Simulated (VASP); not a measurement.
Input of a VASP 6.6.1 run:

File INCAR:

```
SYSTEM = Ti3Al
PREC = Accurate ; ENCUT = 520
EDIFF = 1E-6 ; ISMEAR = -1
SIGMA = 0.05 ; LREAL = .FALSE.
LASPH = .TRUE. ; NELM = 80
ALGO = Fast ; ISIF = 2
LWAVE = .FALSE. ; LCHARG = .FALSE.
GGA = PS ; NBANDS = 28
```

Contents of KPOINTS:

```
Automatic mesh
0
G
  10 10 3
  0 0 0
```

The input POSCAR:

```
Ti3Al
1.0
    2.9275422229      0.0000000000      0.0000000000
   -1.4637711114      2.5353259357      0.0000000000
    0.0000000000      0.0000000000      9.2263620000
Ti Al
3 1
Direct
    0.3522190000      0.6805740000      0.2548270000
    0.3479140000      0.6913960000      0.7463020000
    0.6520880000      0.3418930000      0.0003530000
    0.6604000000      0.3215280000      0.5011080000
```

Potentials or basis: VASP PAW PBE potentials, release 64 (Ti_sv, Al).

Command:

```console
$ cat potpaw_PBE.64/Ti_sv/POTCAR potpaw_PBE.64/Al/POTCAR > POTCAR
$ mpirun -np 1 vasp_std > vasp.out
```

(1) Predict the largest force.

(2) What does it give for the pressure?

Answers

(1) 0.487 eV/Å.

(2) -3.5 GPa.

Caveat: the cell differs from its parent crystal (atoms moved at random); the cell stands under tension; the PAW data sets were made with another functional, which shifts forces and pressure a little.

Cost: the PBEsol single point behind this (4 atoms in its input) took 11 min of wall time on one MPI rank of Intel Xeon Platinum 8488C (Sapphire Rapids). The host was shared, so the time is rough.
